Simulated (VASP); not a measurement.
# Be3CdSe4 (I-42m) in VASP: notebook, part 2 of 2

VASP 6.6.1. Earlier steps stand in the parts before.

**5. Relaxation of cell and atoms, PBE**

This run uses another cell than the first one, of 18.93 Å³/atom.

The input, INCAR:

```
  ALGO = Normal
  EDIFF = 1E-7
  EDIFFG = -0.08
  ENCUT = 600
  GGA = PE
  IBRION = 2
  ISIF = 3
  ISMEAR = 0
  LASPH = True
  LCHARG = False
  LREAL = False
  LWAVE = False
  NELM = 100
  NSW = 36
  PREC = Accurate
  SIGMA = 0.15
```

The input, KPOINTS:

```
k-points
0
Gamma
  3 3 3
```

The input, POSCAR:

```
Be3CdSe4
1.0
   -2.6650000000      2.6650000000      5.3300000000
    2.6650000000     -2.6650000000      5.3300000000
    2.6650000000      2.6650000000     -5.3300000000
Be Cd Se
3 1 4
Direct
    0.5000000000      0.5000000000      0.0000000000
    0.7500000000      0.2500000000      0.5000000000
    0.2500000000      0.7500000000      0.5000000000
    0.0000000000      0.0000000000      0.0000000000
    0.4120000000      0.8620000000      0.0000000000
    0.8620000000      0.4120000000      0.0000000000
    0.1380000000      0.1380000000      0.5500000000
    0.5880000000      0.5880000000      0.4500000000
```

Potentials or basis: VASP PAW PBE potentials, release 64 (Be, Cd, Se).

Run with:

```sh
> cat potpaw_PBE.64/Be/POTCAR potpaw_PBE.64/Cd/POTCAR potpaw_PBE.64/Se/POTCAR > POTCAR
> mpirun -np 1 vasp_std > vasp.out
```

OUTCAR:

```text
EDIFF = 1E-7
   EDIFFG = -0.08
   ENCUT = 600
   GGA = PE
   IBRION = 2
   ISIF = 3
   ISMEAR = 0
   LASPH = True
   LREAL = False
   NELM = 100
   NSW = 36
   PREC = Accurate

 ion  position               nearest neighbor table
   1  0.500  0.500  0.000-   5 2.24   6 2.24   7 2.24   8 2.24
   2  0.750  0.250  0.500-   6 2.24   7 2.24   8 2.24   5 2.24
   3  0.250  0.750  0.500-   5 2.24   7 2.24   8 2.24   6 2.24
   4  0.000  0.000  0.000-   7 2.54   5 2.54   6 2.54   8 2.54
   5  0.412  0.862  0.000-   1 2.24   2 2.24   3 2.24   4 2.54
   6  0.862  0.412  0.000-   1 2.24   3 2.24   2 2.24   4 2.54
   7  0.138  0.138  0.550-   1 2.24   2 2.24   3 2.24   4 2.54
   8  0.588  0.588  0.450-   1 2.24   2 2.24   3 2.24   4 2.54

  LATTYP: Found a body centered tetragonal cell.
 ALAT       =     5.3300000000
 C/A-ratio  =     2.0000000000

  Lattice vectors:

 A1 = (  -2.6650000000,   2.6650000000,   5.3300000000)
 A2 = (   2.6650000000,  -2.6650000000,   5.3300000000)
 A3 = (   2.6650000000,   2.6650000000,  -5.3300000000)

Analysis of symmetry for initial positions (statically):
=====================================================================
 Subroutine PRICEL returns:
 Original cell was already a primitive cell.

 Routine SETGRP: Setting up the symmetry group for a
 body centered tetragonal supercell.

 Subroutine GETGRP returns: Found  8 space group operations
 (whereof  8 operations were pure point group operations)
 out of a pool of 16 trial point group operations.

The static configuration has the point symmetry D_2d.

Analysis of symmetry for dynamics (positions and initial velocities):
=====================================================================
 Subroutine PRICEL returns:
 Original cell was already a primitive cell.

 Routine SETGRP: Setting up the symmetry group for a
 body centered tetragonal supercell.

 Subroutine GETGRP returns: Found  8 space group operations
 (whereof  8 operations were pure point group operations)
 out of a pool of 16 trial point group operations.

The dynamic configuration has the point symmetry D_2d.

 Subroutine INISYM returns: Found  8 space group operations
 (whereof  8 operations are pure point group operations),
 and found     1 'primitive' translations

----------------------------------------------------------------------------------------

                                     Primitive cell

  volume of cell :     151.4194

  direct lattice vectors                    reciprocal lattice vectors
    -2.665000000  2.665000000  5.330000000     0.000000000  0.187617261  0.093808630
     2.665000000 -2.665000000  5.330000000     0.187617261  0.000000000  0.093808630
     2.665000000  2.665000000 -5.330000000     0.187617261  0.187617261  0.000000000

  length of vectors
     6.527890165  6.527890165  6.527890165     0.209762474  0.209762474  0.265330875

  position of ions in fractional coordinates (direct lattice)
     0.500000000  0.500000000  0.000000000
     0.750000000  0.250000000  0.500000000
     0.250000000  0.750000000  0.500000000
     0.000000000  0.000000000  0.000000000
     0.412000000  0.862000000  0.000000000
     0.862000000  0.412000000  0.000000000
     0.138000000  0.138000000  0.550000000
     0.588000000  0.588000000  0.450000000

  ion indices of the primitive-cell ions
   primitive index   ion index
                 1           1
                 2           2
                 3           3
                 4           4
                 5           5
                 6           6
                 7           7
                 8           8

----------------------------------------------------------------------------------------

 KPOINTS: k-points

Automatic generation of k-mesh.
 Grid dimensions read from file:
 generate k-points for:    3    3    3

 Generating k-lattice:

  Cartesian coordinates                     Fractional coordinates (reciprocal lattice)
     0.000000000  0.062539087  0.031269543     0.333333333  0.000000000  0.000000000
     0.062539087  0.000000000  0.031269543     0.000000000  0.333333333  0.000000000
     0.062539087  0.062539087  0.000000000     0.000000000  0.000000000  0.333333333

  Length of vectors
     0.069920825  0.069920825  0.088443625

  Shift w.r.t. Gamma in fractional coordinates (k-lattice)
     0.000000000  0.000000000  0.000000000

 Subroutine IBZKPT returns following result:
 ===========================================

 Found      6 irreducible k-points:

 Following reciprocal coordinates:
            Coordinates               Weight
  0.000000  0.000000  0.000000      1.000000
  0.333333  0.000000  0.000000      8.000000
  0.333333  0.333333  0.000000      8.000000
 -0.333333  0.333333  0.000000      4.000000
 -0.333333  0.333333  0.333333      4.000000
 -0.333333 -0.333333  0.333333      2.000000
   k-points           NKPTS =      6   k-points in BZ     NKDIM =      6   number of bands    NBANDS=     26
   number of dos      NEDOS =    301   number of ions     NIONS =      8
   total plane-waves  NPLWV = 157464
   dimension x,y,z NGX =    54 NGY =   54 NGZ =   54
   dimension x,y,z NGXF=   108 NGYF=  108 NGZF=  108
   ions per type =               3   1   4
   NGX,Y,Z   is equivalent  to a cutoff of  13.75, 13.75, 13.75 a.u.
   NGXF,Y,Z  is equivalent  to a cutoff of  27.50, 27.50, 27.50 a.u.
 SYSTEM =  unknown system
   PREC   = accura    normal or accurate (medium, high low for compatibility)
   ISTART =      0    job   : 0-new  1-cont  2-samecut
   ICHARG =      2    charge: 1-file 2-atom 10-const
   ISPIN  =      1    spin polarized calculation?
   LNONCOLLINEAR =      F non collinear calculations
   LSORBIT =      F    spin-orbit coupling
   LASPH  =      T    aspherical Exc in radial PAW
   ENCUT  =  600.0 eV  44.10 Ry    6.64 a.u.  13.04 13.04 13.04*2*pi/ulx,y,z
   NELM   =    100;   NELMIN=  2; NELMDL= -5     # of ELM steps
   EDIFF  = 0.1E-06   stopping-criterion for ELM
   LREAL  =      F    real-space projection
   EDIFFG = -.8E-01   stopping-criterion for IOM
   NSW    =     36    number of steps for IOM
   IBRION =      2    ionic relax: 0-MD 1-quasi-New 2-CG
   NFREE  =      1    steps in history (QN), initial steepest desc. (CG)
   ISIF   =      3    stress and relaxation
   ISYM   =      2    0-nonsym 1-usesym 2-fastsym
   POTIM  = 0.5000    time-step for ionic-motion
   TEBEG  =    0.0;   TEEND  =   0.0 temperature during run
   PSTRESS=    0.0 pullay stress
   NELECT =      42.0000    total number of electrons
   NUPDOWN=      -1.0000    fix difference up-down
   EMIN   =  10.00;   EMAX   =-10.00  energy-range for DOS
   EFERMI =   0.00;   METHOD = LEGACY
   ISMEAR =     0;   SIGMA  =   0.15  broadening in eV -4-tet -1-fermi 0-gaus
   EFERMI_NEDOS =   21; number of points for ismear=-14 and -15
   IALGO  =     38    algorithm
   IMIX   =      4    mixing-type and parameters
     AMIX     =   0.40;   BMIX     =  1.00
     AMIX_MAG =   1.60;   BMIX_MAG =  1.00
  volume/ion in A,a.u.               =      18.93       127.73
  Fermi-wavevector in a.u.,A,eV,Ry     =   1.067654  2.017574 15.509091  1.139886
  Thomas-Fermi vector in A             =   2.203278
   LORBIT       =      0    0 simple, 1 ext, 2 COOP (PROOUT), +10 PAW based schemes
   GGA     = PE    functional components
   LHFCALC =     F    Hartree Fock is set to
   AEXX    =    0.0000 exact exchange contribution
   IVDW    =     0    specifies the selected vdW correction
   LEPSILON=     F    determine dielectric tensor
   LRPA    =     F    only Hartree local field effects (RPA)
 conjugate gradient relaxation of ions
 non-spin polarized calculation
 Gauss-broadening in eV      SIGMA  =   0.15
  energy-cutoff  :      600.00
  volume of cell :      151.42
 maximum number of plane-waves:      5077
 NGX is ok and might be reduce to    54

--------------------------------------- Ionic step        1  -------------------------------------------

 number of electron      42.0000001 magnetization

 Free energy of the ion-electron system (eV)
  ---------------------------------------------------
  ext. energy  EPLUGINS =         0.00000000
  ---------------------------------------------------
  free energy    TOTEN  =       -31.44851173 eV

  energy without entropy =      -31.44851173  energy(sigma->0) =      -31.44851173

------------------------ aborting loop because EDIFF is reached ----------------------------------------

  FORCE on cell =-STRESS in cart. coord.  units (eV):
  Direction    XX          YY          ZZ          XY          YZ          ZX
  --------------------------------------------------------------------------------------
  -------------------------------------------------------------------------------------
  Total        4.5295524      4.5295524      3.7135194      0.0000000      0.0000000     -0.0000000
  in kB       47.9274409     47.9274409     39.2929517      0.0000000      0.0000000     -0.0000000
  external PRESSURE =      45.0492778 kB  Pullay stress =       0.0000000 kB
[... 111 lines left out ...]
  energy  without entropy=      -31.5904626859  energy(sigma->0) =      -31.59046269

--------------------------------------- Ionic step        4  -------------------------------------------

 number of electron      41.9999998 magnetization

 Free energy of the ion-electron system (eV)
  ---------------------------------------------------
  ext. energy  EPLUGINS =         0.00000000
  ---------------------------------------------------
  free energy    TOTEN  =       -31.59500903 eV

  energy without entropy =      -31.59500903  energy(sigma->0) =      -31.59500903

 E-fermi :   3.1523     XC(G=0):  -9.2357

 val. band max:        2.4707368423   @ k =   0.0000   0.0000   0.0000
 cond. band min:       5.0574717214   @ k =   0.0000   0.0000   0.0000
 fundamental gap:      2.5867348791
 Fermi energy:         3.1523393368

 k-point     1 :       0.0000    0.0000    0.0000
  band No.  band energies     occupation
      1     -10.8975      2.00000
      2      -9.5691      2.00000
      3      -9.5164      2.00000
      4      -9.5164      2.00000
      5      -5.1890      2.00000
      6      -5.1731      2.00000
[... 198 lines left out ...]
  FREE ENERGIE OF THE ION-ELECTRON SYSTEM (eV)
  ---------------------------------------------------
  free  energy   TOTEN  =       -31.5950090279 eV

  energy  without entropy=      -31.5950090279  energy(sigma->0) =      -31.59500903

 reached required accuracy - stopping structural energy minimisation
```

Run time: 3.8 min. Hardware: 1 thread of Intel Xeon Platinum 8259CL at 2.50GHz (Skylake/Cascade Lake), shared host; peak memory 0.42 GiB.

Results:

```
Free energy                           : -31.5950 eV
Relaxed volume                        : 20.07 Å³/atom
Relaxed cell                          : a = 6.640 Å, b = 6.640 Å, c = 6.640 Å, α = 131.55°, β = 131.55°, γ = 70.94°
Space group after relaxing (to 0.1 Å) : I-42m (No. 121)
Energy gained by relaxing             : 18.3 meV/atom
Ionic steps                           : 4
Pressure after relaxing               : -0.1 GPa
Largest force after relaxing          : 0.073 eV/Å
Band gap on the k mesh                : 2.59 eV
```

Forces in eV/Å, atoms in the order of the input:
```
Be   0.000  0.000  0.000
Be   0.000  0.000  0.000
Be   0.000  0.000  0.000
Cd   0.000  0.000  0.000
Se  -0.051  0.051 -0.015
Se   0.051 -0.051 -0.015
Se   0.051  0.051  0.015
Se  -0.051 -0.051  0.015
```

The path:
| step | energy change (eV) | largest force (eV/Å) | pressure (GPa) | volume (Å³) |
| --- | --- | --- | --- | --- |
| 1 | 0.0000 | 0.4525 | 4.50 | 151.42 |
| 2 | -0.1332 | 0.0885 | -1.19 | 163.38 |
| 3 | -0.1420 | 0.1410 | -0.17 | 160.85 |
| 4 | -0.1465 | 0.0735 | -0.08 | 160.55 |

Final structure:
```
Be Cd Se
1.0
    -2.72442    2.72442    5.40764
     2.72442   -2.72442    5.40764
     2.72442    2.72442   -5.40764
Be Cd Se
3 1 4
Direct
  0.50000 0.50000 0.00000
  0.75000 0.25000 0.50000
  0.25000 0.75000 0.50000
  0.00000 0.00000 0.00000
  0.41525 0.85896 0.00000
  0.85896 0.41525 0.00000
  0.14104 0.14104 0.55629
  0.58475 0.58475 0.44371
```

Caveat: the k points lie up to 0.43 Å⁻¹ apart in the final cell; the relaxation stopped at a loose force limit of 0.08 eV/Å, so its end isn't a converged minimum.

**6. Single point, PBE**

This run uses another cell than the first one, of 19.97 Å³/atom.

The input, INCAR:

```
PREC = Accurate ; ENCUT = 520
EDIFF = 1E-6 ; ISMEAR = 0
SIGMA = 0.02 ; LREAL = F
LASPH = T ; NELM = 80
ALGO = Normal ; ISIF = 2
LWAVE = F ; LCHARG = F
GGA = PE ; NBANDS = 31
```

The input, KPOINTS:

```
Automatic mesh
0
Gamma
  6 6 6
```

The input, POSCAR:

```
Be3CdSe4
1.0
   -2.7279533639      2.7279533639      5.3672657619
    2.7279533639     -2.7279533639      5.3672657619
    2.7279533639      2.7279533639     -5.3672657619
Be Cd Se
3 1 4
Direct
    0.5000000000      0.5000000000      0.0000000000
    0.7500000000      0.2500000000      0.5000000000
    0.2500000000      0.7500000000      0.5000000000
    0.0000000000      0.0000000000      0.0000000000
    0.4158678908      0.8579890285      0.0000000000
    0.8579890285      0.4158678908      0.0000000000
    0.1420109715      0.1420109715      0.5578788623
    0.5841321092      0.5841321092      0.4421211377
```

Potentials or basis: VASP PAW PBE potentials, release 64 (Be, Cd, Se).

Run with:

```sh
> cat potpaw_PBE.64/Be/POTCAR potpaw_PBE.64/Cd/POTCAR potpaw_PBE.64/Se/POTCAR > POTCAR
> mpirun -np 1 vasp_std > vasp.out
```

Run time: 3.2 min. Hardware: 1 thread of Intel Xeon Platinum 8259CL at 2.50GHz (Skylake/Cascade Lake), shared host; peak memory 0.42 GiB.

Results (log left out):

```
Free energy            : -31.6104 eV
Pressure               : 0.2 GPa
Largest force          : 0.025 eV/Å
Band gap on the k mesh : 2.61 eV
```

Forces in eV/Å, atoms in the order of the input:
```
Be   0.000  0.000  0.000
Be   0.000  0.000  0.000
Be   0.000  0.000  0.000
Cd   0.000  0.000  0.000
Se  -0.014  0.014  0.015
Se   0.014 -0.014  0.015
Se   0.014  0.014 -0.015
Se  -0.014 -0.014 -0.015
```

Levels at points of the mesh, in eV from the valence-band top:
```tsv
k point	band 18	band 19	band 20	band 21	band 22	band 23	band 24	band 25
(0.00, 0.00, 0.00)	-2.26	-0.31	0.00	0.00	2.61	2.75	3.62	5.01
(0.50, 0.00, 0.00)	-2.06	-1.22	-0.94	-0.89	4.16	4.59	4.85	4.90
(0.50, 0.50, 0.00)	-1.14	-1.01	-0.52	-0.49	3.14	3.49	4.24	5.17
(0.50, 0.50, 0.50)	-2.09	-1.79	-0.80	-0.80	2.90	2.90	3.09	3.56
```

A k mesh can miss the band edges.

**7. The runs side by side**

| task | cell | k mesh | cutoff (eV) | smearing | gap on the mesh (eV) | pressure (GPa) | relaxed volume (Å³/atom) | largest force (eV/Å) |
| --- | --- | --- | --- | --- | --- | --- | --- | --- |
| relaxation of cell and atoms | relaxed from a = 6.611 Å, angles 131.2, 131.2, 71.5°, 8 atoms, atomic positions A | 6 × 6 × 6 | 600 | gaussian 0.02 eV | 2.59 | 0.0 | 20.02 | - |
| single point | a = 6.611 Å, angles 131.2, 131.2, 71.5°, 8 atoms, atomic positions A | 3 × 3 × 3 | 520 | gaussian 0.15 eV | 2.61 | 0.1 | - | 0.06 |
| single point | a = 5.456, b = 5.456, c = 6.610 Å, angles 114.4, 114.4, 90.0°, 8 atoms, atomic positions B | 4 × 4 × 4 | 520 | gaussian 0.1 eV | 2.61 | 0.2 | - | 0.02 |
| relaxation of cell and atoms | relaxed from a = 6.528 Å, angles 131.8, 131.8, 70.5°, 8 atoms, atomic positions C | 3 × 3 × 3 | 600 | gaussian 0.15 eV | 2.59 | -0.1 | 20.07 | 0.07 |
| single point | a = 6.610 Å, angles 131.3, 131.3, 71.4°, 8 atoms, atomic positions B | 6 × 6 × 6 | 520 | gaussian 0.02 eV | 2.61 | 0.2 | - | 0.02 |

Alike in all rows: level PBE; potentials or basis VASP PAW PBE potentials, release 64 (Be, Cd, Se); no spin polarisation.

Caveats: some runs use coarse meshes; the relaxation stopped at a loose force limit of 0.08 eV/Å, so its end isn't a converged minimum (at least some runs).

Total energies depend on the potentials used, so only differences within one code and one set of settings carry meaning.
